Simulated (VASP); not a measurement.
# InAs (F-43m) in VASP: single point with PBEsol

Aim: the single point of InAs with PBEsol.

Program: VASP 6.6.1. These are calculated values, not measurements. Logs are shortened: lines on timing, memory, paths and dates and some standing lists are left out, and cuts for length are marked.

**1. The cell of the first run**

Symmetry: F-43m, No. 216, cubic system. The conventional cell has a = 6.087 Å, b = 6.087 Å, c = 6.087 Å, α = 90.00°, β = 90.00°, γ = 90.00°. Within 3.5 Å of In (site symmetry -43m) lie 4 As at 2.64 Å. As (site symmetry -43m) has 4 In at 2.64 Å within 3.5 Å.

**2. Single point, PBEsol**

Contents of POSCAR:

```
InAs
1.0
    0.0000000000      3.0437484059      3.0437484059
    3.0437484059      0.0000000000      3.0437484059
    3.0437484059      3.0437484059      0.0000000000
In As
1 1
Direct
    0.0000000000      0.0000000000      0.0000000000
    0.2500000000      0.2500000000      0.2500000000
```

Contents of INCAR.step1:

```
  ALGO = Normal
  EDIFF = 1E-6
  ENCUT = 400
  GGA = PS
  GGA_COMPAT = False
  ISIF = 2
  ISMEAR = 0
  LASPH = True
  LCHARG = True
  LORBIT = 11
  LREAL = False
  LWAVE = False
  NBANDS = 16
  NEDOS = 2001
  NELM = 120
  PREC = Accurate
  SIGMA = 0.1
```

Contents of KPOINTS.step1:

```
k-points
0
Gamma
  12 12 12
```

Contents of INCAR.step2:

```
  ALGO = Normal
  EDIFF = 1E-6
  ENCUT = 400
  GGA = PS
  GGA_COMPAT = False
  ICHARG = 11
  ISIF = 2
  ISMEAR = -5
  LASPH = True
  LCHARG = False
  LORBIT = 11
  LREAL = False
  LWAVE = False
  NBANDS = 16
  NEDOS = 1001
  NELM = 120
  PREC = Accurate
  SIGMA = 0.1
```

Contents of KPOINTS.step2:

```
k-points
0
Gamma
  18 18 18
```

Potentials or basis: VASP PAW PBE potentials, release 64 (In_d, As).

Launch:

```console
$ cat potpaw_PBE.64/In_d/POTCAR potpaw_PBE.64/As/POTCAR > POTCAR
$ cp INCAR.step1 INCAR
$ cp KPOINTS.step1 KPOINTS
$ mpirun -np 1 vasp_std > vasp.out
$ cp INCAR.step2 INCAR
$ cp KPOINTS.step2 KPOINTS
$ mpirun -np 1 vasp_std > vasp.out
```

OUTCAR:

```text
EDIFF = 1E-6
   ENCUT = 400
   GGA = PS
   ICHARG = 11
   ISIF = 2
   ISMEAR = -5
   LASPH = True
   LORBIT = 11
   LREAL = False
   NELM = 120
   PREC = Accurate

 ion  position               nearest neighbor table
   1  0.000  0.000  0.000-   2 2.64   2 2.64   2 2.64   2 2.64
   2  0.250  0.250  0.250-   1 2.64   1 2.64   1 2.64   1 2.64

  LATTYP: Found a face centered cubic cell.
 ALAT       =     6.0874968118

  Lattice vectors:

 A1 = (   0.0000000000,   3.0437484059,   3.0437484059)
 A2 = (   3.0437484059,   0.0000000000,   3.0437484059)
 A3 = (   3.0437484059,   3.0437484059,   0.0000000000)

Analysis of symmetry for initial positions (statically):
=====================================================================
 Subroutine PRICEL returns:
 Original cell was already a primitive cell.

 Routine SETGRP: Setting up the symmetry group for a
 face centered cubic supercell.

 Subroutine GETGRP returns: Found 24 space group operations
 (whereof 24 operations were pure point group operations)
 out of a pool of 48 trial point group operations.

The static configuration has the point symmetry T_d .

Analysis of symmetry for dynamics (positions and initial velocities):
=====================================================================
 Subroutine PRICEL returns:
 Original cell was already a primitive cell.

 Routine SETGRP: Setting up the symmetry group for a
 face centered cubic supercell.

 Subroutine GETGRP returns: Found 24 space group operations
 (whereof 24 operations were pure point group operations)
 out of a pool of 48 trial point group operations.

The dynamic configuration has the point symmetry T_d .

 Subroutine INISYM returns: Found 24 space group operations
 (whereof 24 operations are pure point group operations),
 and found     1 'primitive' translations

----------------------------------------------------------------------------------------

                                     Primitive cell

  volume of cell :      56.3970

  direct lattice vectors                    reciprocal lattice vectors
     0.000000000  3.043748406  3.043748406    -0.164271133  0.164271133  0.164271133
     3.043748406  0.000000000  3.043748406     0.164271133 -0.164271133  0.164271133
     3.043748406  3.043748406  0.000000000     0.164271133  0.164271133 -0.164271133

  length of vectors
     4.304510276  4.304510276  4.304510276     0.284525949  0.284525949  0.284525949

  position of ions in fractional coordinates (direct lattice)
     0.000000000  0.000000000  0.000000000
     0.250000000  0.250000000  0.250000000

  ion indices of the primitive-cell ions
   primitive index   ion index
                 1           1
                 2           2

----------------------------------------------------------------------------------------

 KPOINTS: k-points

Automatic generation of k-mesh.
 Grid dimensions read from file:
 generate k-points for:   18   18   18

 Generating k-lattice:

  Cartesian coordinates                     Fractional coordinates (reciprocal lattice)
    -0.009126174  0.009126174  0.009126174     0.055555556  0.000000000  0.000000000
     0.009126174 -0.009126174  0.009126174     0.000000000  0.055555556  0.000000000
     0.009126174  0.009126174 -0.009126174     0.000000000  0.000000000  0.055555556

  Length of vectors
     0.015806997  0.015806997  0.015806997

  Shift w.r.t. Gamma in fractional coordinates (k-lattice)
     0.000000000  0.000000000  0.000000000

 TETIRR: Found    806 inequivalent tetrahedra from    34992

 Subroutine IBZKPT returns following result:
 ===========================================

 Found    195 irreducible k-points:

 Following reciprocal coordinates:
            Coordinates               Weight
  0.000000  0.000000  0.000000      1.000000
  0.055556  0.000000  0.000000      8.000000
  0.111111  0.000000  0.000000      8.000000
  0.166667  0.000000  0.000000      8.000000
  0.222222  0.000000  0.000000      8.000000
  0.277778  0.000000  0.000000      8.000000
[... 16 lines left out ...]
 -0.277778  0.055556  0.000000     24.000000
 -0.222222  0.055556  0.000000     24.000000
 [... further k-points ...]
   k-points           NKPTS =    195   k-points in BZ     NKDIM =    195   number of bands    NBANDS=     16
   number of dos      NEDOS =   1001   number of ions     NIONS =      2
   total plane-waves  NPLWV =  21952
   dimension x,y,z NGX =    28 NGY =   28 NGZ =   28
   dimension x,y,z NGXF=    56 NGYF=   56 NGZF=   56
   ions per type =               1   1
   NGX,Y,Z   is equivalent  to a cutoff of  10.81, 10.81, 10.81 a.u.
   NGXF,Y,Z  is equivalent  to a cutoff of  21.63, 21.63, 21.63 a.u.
 SYSTEM =  unknown system
   PREC   = accura    normal or accurate (medium, high low for compatibility)
   ISTART =      0    job   : 0-new  1-cont  2-samecut
   ICHARG =     11    charge: 1-file 2-atom 10-const
   ISPIN  =      1    spin polarized calculation?
   LNONCOLLINEAR =      F non collinear calculations
   LSORBIT =      F    spin-orbit coupling
   LASPH  =      T    aspherical Exc in radial PAW
   ENCUT  =  400.0 eV  29.40 Ry    5.42 a.u.   7.02  7.02  7.02*2*pi/ulx,y,z
   NELM   =    120;   NELMIN=  2; NELMDL=  0     # of ELM steps
   EDIFF  = 0.1E-05   stopping-criterion for ELM
   LREAL  =      F    real-space projection
   EDIFFG = 0.1E-04   stopping-criterion for IOM
   NSW    =      0    number of steps for IOM
   IBRION =     -1    ionic relax: 0-MD 1-quasi-New 2-CG
   NFREE  =      0    steps in history (QN), initial steepest desc. (CG)
   ISIF   =      2    stress and relaxation
   ISYM   =      2    0-nonsym 1-usesym 2-fastsym
   POTIM  = 0.5000    time-step for ionic-motion
   TEBEG  =    0.0;   TEEND  =   0.0 temperature during run
   PSTRESS=    0.0 pullay stress
   NELECT =      18.0000    total number of electrons
   NUPDOWN=      -1.0000    fix difference up-down
   EMIN   =  10.00;   EMAX   =-10.00  energy-range for DOS
   EFERMI =   0.00;   METHOD = LEGACY
   ISMEAR =    -5;   SIGMA  =   0.10  broadening in eV -4-tet -1-fermi 0-gaus
   EFERMI_NEDOS =   21; number of points for ismear=-14 and -15
   IALGO  =     38    algorithm
   IMIX   =      4    mixing-type and parameters
     AMIX     =   0.40;   BMIX     =  1.00
     AMIX_MAG =   1.60;   BMIX_MAG =  1.00
  volume/ion in A,a.u.               =      28.20       190.29
  Fermi-wavevector in a.u.,A,eV,Ry     =   1.118786  2.114198 17.030161  1.251681
  Thomas-Fermi vector in A             =   2.255420
   LORBIT       =     11    0 simple, 1 ext, 2 COOP (PROOUT), +10 PAW based schemes
   GGA     = PS    functional components
   LHFCALC =     F    Hartree Fock is set to
   AEXX    =    0.0000 exact exchange contribution
   IVDW    =     0    specifies the selected vdW correction
   LEPSILON=     F    determine dielectric tensor
   LRPA    =     F    only Hartree local field effects (RPA)
 non-spin polarized calculation
 Fermi weights with tetrahedron method with Bloechl corrections
  energy-cutoff  :      400.00
  volume of cell :       56.40
 maximum number of plane-waves:      1038

 number of electron      18.0000010 magnetization

 Free energy of the ion-electron system (eV)
  ---------------------------------------------------
  ext. energy  EPLUGINS =         0.00000000
  ---------------------------------------------------
  free energy    TOTEN  =        -8.49046945 eV

  energy without entropy =       -8.49046945  energy(sigma->0) =       -8.49046945

 E-fermi :   4.1733     XC(G=0):  -9.1972

 val. band max:        4.1724171530   @ k =   0.0000   0.0000   0.0000
 cond. band min:       4.1724175431   @ k =   0.0000   0.0000   0.0000
 fundamental gap:      0.0000003901
 Fermi energy:         4.1733462820

 k-point     1 :       0.0000    0.0000    0.0000
  band No.  band energies     occupation
      1     -10.1195      2.00000
      2     -10.1195      2.00000
      3     -10.1195      2.00000
      4      -9.9977      2.00000
      5      -9.9977      2.00000
      6      -7.5898      2.00000
[... 8 lines left out ...]
     15      13.7864      0.00000
     16      13.7864      0.00000

 k-point     2 :       0.0556    0.0000    0.0000
  band No.  band energies     occupation
      1     -10.1236      2.00000
      2     -10.1184      2.00000
      3     -10.1184      2.00000
      4      -9.9978      2.00000
      5      -9.9978      2.00000
      6      -7.5583      2.00000
[... 8 lines left out ...]
     15      13.4261      0.00000
     16      13.4261      0.00000

 k-point     3 :       0.1111    0.0000    0.0000
  band No.  band energies     occupation
      1     -10.1350      2.00000
      2     -10.1152      2.00000
      3     -10.1152      2.00000
      4      -9.9979      2.00000
      5      -9.9979      2.00000
      6      -7.4651      2.00000
[... 8 lines left out ...]
     15      12.9815      0.00000
     16      12.9815      0.00000

 k-point     4 :       0.1667    0.0000    0.0000
  band No.  band energies     occupation
      1     -10.1518      2.00000
      2     -10.1103      2.00000
      3     -10.1103      2.00000
      4      -9.9977      2.00000
      5      -9.9977      2.00000
      6      -7.3151      2.00000
[... 8 lines left out ...]
     15      12.6847      0.00000
     16      12.6847      0.00000

 k-point     5 :       0.2222    0.0000    0.0000
  band No.  band energies     occupation
      1     -10.1717      2.00000
      2     -10.1048      2.00000
      3     -10.1048      2.00000
      4      -9.9972      2.00000
      5      -9.9972      2.00000
      6      -7.1166      2.00000
[... 8 lines left out ...]
     15      12.5974      0.00000
     16      12.5974      0.00000

 k-point     6 :       0.2778    0.0000    0.0000
  band No.  band energies     occupation
      1     -10.1921      2.00000
      2     -10.0995      2.00000
      3     -10.0995      2.00000
      4      -9.9960      2.00000
      5      -9.9960      2.00000
      6      -6.8826      2.00000
[... 8 lines left out ...]
     15      12.7550      0.00000
     16      12.7550      0.00000
[... 267 lines left out ...]
 k-point    21 :      -0.3889    0.0556    0.0000
  band No.  band energies     occupation
      1     -10.2302      2.00000
      2     -10.0903      2.00000
      3     -10.0899      2.00000
      4      -9.9935      2.00000
      5      -9.9911      2.00000
      6      -6.3148      2.00000
[... 8 lines left out ...]
     15      13.5304      0.00000
     16      14.4865      0.00000

 k-point    22 :      -0.3333    0.0556    0.0000
  band No.  band energies     occupation
      1     -10.2176      2.00000
      2     -10.0935      2.00000
      3     -10.0921      2.00000
      4      -9.9959      2.00000
      5      -9.9922      2.00000
      6      -6.5307      2.00000
[... 8 lines left out ...]
     15      12.9030      0.00000
     16      13.9111      0.00000

 k-point    23 :      -0.2778    0.0556    0.0000
  band No.  band energies     occupation
      1     -10.2008      2.00000
      2     -10.0979      2.00000
      3     -10.0956      2.00000
      4      -9.9979      2.00000
      5      -9.9936      2.00000
      6      -6.7766      2.00000
[... 8 lines left out ...]
     15      12.4521      0.00000
     16      13.4387      0.00000

 k-point    24 :      -0.2222    0.0556    0.0000
  band No.  band energies     occupation
      1     -10.1814      2.00000
      2     -10.1032      2.00000
      3     -10.1002      2.00000
      4      -9.9992      2.00000
      5      -9.9949      2.00000
      6      -7.0169      2.00000
[... 8 lines left out ...]
     15      12.4400      0.00000
     16      13.2045      0.00000

 [... further k-points ...]

------------------------ aborting loop because EDIFF is reached ----------------------------------------

  FORCE on cell =-STRESS in cart. coord.  units (eV):
  Direction    XX          YY          ZZ          XY          YZ          ZX
  --------------------------------------------------------------------------------------
  -------------------------------------------------------------------------------------
  Total        0.0158032      0.0158032      0.0158032      0.0000000      0.0000000      0.0000000
  in kB        0.4489507      0.4489507      0.4489507      0.0000000      0.0000000      0.0000000
  external PRESSURE =       0.4489507 kB  Pullay stress =       0.0000000 kB

 VOLUME and BASIS-vectors are now :
 -----------------------------------------------------------------------------
  energy-cutoff  :      400.00
  volume of cell :       56.40
      direct lattice vectors                 reciprocal lattice vectors
     0.000000000  3.043748406  3.043748406    -0.164271133  0.164271133  0.164271133
     3.043748406  0.000000000  3.043748406     0.164271133 -0.164271133  0.164271133
     3.043748406  3.043748406  0.000000000     0.164271133  0.164271133 -0.164271133

 POSITION                                       TOTAL-FORCE (eV/Angst)
 -----------------------------------------------------------------------------------
      0.00000      0.00000      0.00000        -0.000000      0.000000     -0.000000
      1.52187      1.52187      1.52187         0.000000     -0.000000      0.000000
 -----------------------------------------------------------------------------------
    total drift:                               -0.000000     -0.000000      0.000000

  FREE ENERGIE OF THE ION-ELECTRON SYSTEM (eV)
  ---------------------------------------------------
  free  energy   TOTEN  =        -8.4904694511 eV

  energy  without entropy=       -8.4904694511  energy(sigma->0) =       -8.49046945

 total charge

# of ion       s       p       d       tot
------------------------------------------
    1        0.849   0.718   9.886  11.454
    2        1.225   1.547   0.021   2.794
--------------------------------------------------
tot          2.074   2.266   9.907  14.248
```

Wall time 2 min (1 thread of Intel Xeon (Emerald Rapids), shared host); peak memory 0.24 GiB.

What came out:

```
Valence electrons inside the program's atomic spheres : In 11.45; As 2.79
```

Caveat: the PAW data sets were made with another functional, which shifts forces and pressure a little; spin-orbit coupling is left out, which moves the levels of the heavy elements.
